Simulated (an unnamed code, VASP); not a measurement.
One calculation of CdS, two programs

Contents of POSCAR:

```
CdS
1.0
    4.1500000000      0.0000000000      0.0000000000
   -2.0750000000      3.5940054257      0.0000000000
    0.0000000000      0.0000000000      6.7370000000
Cd S
2 2
Direct
    0.3333333333      0.6666666667      0.0000000000
    0.6666666667      0.3333333333      0.5000000000
    0.3333333333      0.6666666667      0.3750000000
    0.6666666667      0.3333333333      0.8750000000
```

The input INCAR.step1:

```
ALGO = Normal
EDIFF = 1E-4
ENCUT = 520
GGA = PE
ISMEAR = 0
LASPH = True
LCHARG = False
LREAL = False
LWAVE = True
NBANDS = 26
NELM = 60
PREC = Accurate
SIGMA = 0.05
```

Contents of INCAR.step2:

```
ALGO = Normal
EDIFF = 1E-6
ENCUT = 520
ISIF = 2
ISMEAR = 0
ISTART = 1
LASPH = True
LCHARG = False
LMIXTAU = True
LREAL = False
LWAVE = False
METAGGA = R2SCAN
NBANDS = 26
NELM = 60
PREC = Accurate
SIGMA = 0.05
```

KPOINTS

```
k-points
0
Gamma
  9 9 4
```

Input for the unnamed code:

```yaml
crystal:
  lattice:
    - [4.15, 0.0, 0.0]
    - [-2.075, 3.5940054257, 0.0]
    - [0.0, 0.0, 6.737]
  atoms:
    - { symbol: Cd, position: [0.3333333333, 0.6666666667, 0.0] }
    - { symbol: Cd, position: [0.6666666667, 0.3333333333, 0.5] }
    - { symbol: S, position: [0.3333333333, 0.6666666667, 0.375] }
    - { symbol: S, position: [0.6666666667, 0.3333333333, 0.875] }
basis:
  ecutwfc: 500
  fft_grid_basis: typed
kpoints:
  mp_grid: { grid: [9, 9, 4] }
hamiltonian:
  xc: r2scan
  pseudopotentials: { kind: paw }
scf:
  occupations: { method: gaussian, width: 0.05 }
output:
  forces: true
  stress: true
  eigenvalues: true
  bader: true
  write_density: true
  volumetric_format: npy
```

Alike in both runs: task single point; functional r2SCAN; k mesh 9 × 9 × 4; occupations gaussian, width 0.05 eV; no spin polarisation.

|  | VASP | unnamed code |
| --- | --- | --- |
| version | VASP 6.6.1 | unnamed code |
| potentials or method | VASP PAW PBE potentials, release 64 (Cd, S) | scalar-relativistic, plane waves, PAW |
| plane-wave cutoff (eV) | 520 | 500 |
| valence electrons in the cell | 36 | 52 |

```csv
,VASP,unnamed code,unnamed code less VASP
gap on the k mesh at the Fermi level (eV),1.65,1.66,+0.005
pressure (GPa),1.0,0.7,-0.33
"traceless stress, the component that is largest in VASP (GPa)",0.41,0.40,-0.016
rms of the force components (eV/Å),0.042,0.041,-0.0008
```

VASP's potentials were made for PBE, not for r2SCAN. Atom by atom the forces differ by 0.001 eV/Å (rms over components). VASP's potentials hold 36 valence electrons a cell and the unnamed code's 52, so a difference there can come from the potentials and not from the codes.

How long it took:

|  | unnamed code | VASP |
| --- | --- | --- |
| wall time | 88 s | not given |
| run on | 1 thread | 1 core |
| processor | Arm Neoverse N1 | Intel Xeon 6975P-C (Granite Rapids) |
| launch command | `dft run input.yaml --threads 1 --pin off --max-ram 2560MiB --backend cpu --events-out ev --progress --plain --runs-dir out` | `mpirun -np 1 vasp_std > vasp.out` |

Each time is that of a single run on a shared host, so it is rough. A time includes anything else that the run computed. The unnamed code was a development build. These times show the scale of the cost.
